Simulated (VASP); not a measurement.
Set up this calculation in VASP 6.6.1, as the native input.

```
Task                   : single point
Functional             : r2SCAN
Potentials or basis    : VASP PAW PBE potentials, release 64 (Ag, Cl)
Cutoff                 : 550 eV
k mesh                 : 8 × 8 × 8
Occupations            : gaussian, width 0.05 eV
Spin                   : no spin polarisation
Dipole correction      : no
Further INCAR settings : ALGO = Normal; EDIFF = 1e-06; NBANDS = 16
```

Crystal: AgCl.

```xyz
2
Lattice="0.0000 2.7731 2.5513 2.7731 0.0000 2.5513 2.7731 2.7731 0.0000" Properties=species:S:1:pos:R:3 pbc="T T T"
Ag    2.7731    2.7731    2.5513
Cl    0.0000    0.0000    0.0000
```

This cell differs from its parent crystal: strain +0.000 along x and y, -0.080 along z.

These files were run (other wordings do the same):

POSCAR

```
AgCl
1.0
    0.0000000000      2.7731500000      2.5512980000
    2.7731500000      0.0000000000      2.5512980000
    2.7731500000      2.7731500000      0.0000000000
Ag Cl
1 1
Direct
    0.5000000000      0.5000000000      0.5000000000
    0.0000000000      0.0000000000      0.0000000000
```

INCAR.step1

```
  PREC = Accurate
  ENCUT = 550
  ISMEAR = 0
  SIGMA = 0.05
  LREAL = False
  LASPH = True
  NELM = 120
  NBANDS = 16
  GGA = PE
  ALGO = Normal
  EDIFF = 1E-5
  LWAVE = True
  LCHARG = False
  GGA_COMPAT = False
```

INCAR.step2

```
  PREC = Accurate
  ENCUT = 550
  EDIFF = 1E-6
  ISMEAR = 0
  SIGMA = 0.05
  LREAL = False
  LASPH = True
  NELM = 120
  ALGO = Normal
  ISIF = 2
  LWAVE = False
  LCHARG = False
  METAGGA = R2SCAN
  LMIXTAU = True
  NBANDS = 16
  ISTART = 1
  GGA_COMPAT = False
```

KPOINTS

```
Automatic mesh
0
Gamma
  8 8 8
```

Potentials or basis: VASP PAW PBE potentials, release 64 (Ag, Cl).

The run is started by

```console
$ cat potpaw_PBE.64/Ag/POTCAR potpaw_PBE.64/Cl/POTCAR > POTCAR
$ cp INCAR.step1 INCAR
$ mpirun -np 1 vasp_std > vasp.out
$ cp INCAR.step2 INCAR
$ mpirun -np 1 vasp_std > vasp.out
```

Results of the run:

| Property | Result |
| --- | --- |
| Pressure | 6.0 GPa |
| Band gap on the k mesh | 1.22 eV (least direct gap 4.08 eV) |

Caveat: the cell differs from its parent crystal (strain +0.000 along x and y, -0.080 along z); the stress differs along the axes, from 4 to 10 GPa; the PAW data sets were made with another functional, which shifts forces and pressure a little.

It took 96 s on 1 thread of Intel(R) Xeon(R) 6975P-C (Granite Rapids), with other jobs on the host, peak memory 0.19 GiB.
